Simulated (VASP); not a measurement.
Br: single point with PBE

Crystal: Br.

```
Br
1.0
     0.00000    1.75344    1.75344
     1.75344    0.00000    1.75344
     1.75344    1.75344    0.00000
Br
1
Direct
  0.00000 0.00000 0.00000
```

```
Program             : VASP 6.6.1
Task                : single point
Functional          : PBE
Potentials or basis : VASP PAW PBE potentials, release 64 (Br)
Cutoff              : 500 eV
k mesh              : 19 × 19 × 19
Occupations         : fermi-dirac, width 0.05 eV
Spin                : no spin polarisation
```

```yaml
Pressure: 227.3 GPa
Band_gap_on_the_k_mesh: zero (an odd number of electrons rules out a gap without spin polarisation)
```

Levels at points of the mesh, in eV from the Fermi level:
| k point | band 1 | band 2 | band 3 | band 4 | band 5 | band 6 | band 7 | band 8 | band 9 |
| --- | --- | --- | --- | --- | --- | --- | --- | --- | --- |
| (0.00, 0.00, 0.00) | -26.21 | 4.36 | 4.36 | 4.36 | 12.21 | 12.21 | 12.21 | 16.08 | 19.02 |

Run time: 15 s on 1 thread of Intel Xeon 8481C (shared host), peak memory 0.14 GiB.

Caveat: the cell stands under pressure; an odd number of electrons without spin polarisation forces a metal; a magnetic or distorted state may lie lower.
